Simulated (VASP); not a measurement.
Sc, 1 atom in the cell. Symmetry: Pm-3m, No. 221, cubic system. Conventional cell: a = 2.792 Å, b = 2.792 Å, c = 2.792 Å, α = 90.00°, β = 90.00°, γ = 90.00°. Sc (site symmetry m-3m) has 6 Sc at 2.79 Å within 3.7 Å. This isn't the form of Sc at room conditions, which is hcp.

| Quantity | Value |
| --- | --- |
| Program | VASP 6.6.1 |
| Task | relaxation of cell and atoms |
| Functional | PBEsol |
| Potentials or basis | VASP PAW PBE potentials, release 64 (Sc_sv) |
| Cutoff | 500 eV |
| k mesh | 13 × 13 × 13 |
| Occupations | fermi-dirac, width 0.1 eV |
| Spin | no spin polarisation |
| Target pressure | 5.9 GPa |
| Dipole correction | no |
| Further INCAR settings | ALGO = Normal; EDIFF = 1e-07; IBRION = 2; EDIFFG = -0.005; NSW = 32; ISIF = 3 |

Potentials or basis: VASP PAW PBE potentials, release 64 (Sc_sv).

Run with:

```console
$ cat potpaw_PBE.64/Sc_sv/POTCAR > POTCAR
$ mpirun -np 1 vasp_std > vasp.out
```

Hardware: 1 thread of Intel Xeon 8481C (shared host).

Q: Estimate the wall time of this run.

A: Run time: 15 s on 1 thread of Intel Xeon 8481C (shared host), peak memory 0.13 GiB. Counts: scf iterations 17, k points 84, ion steps 2.
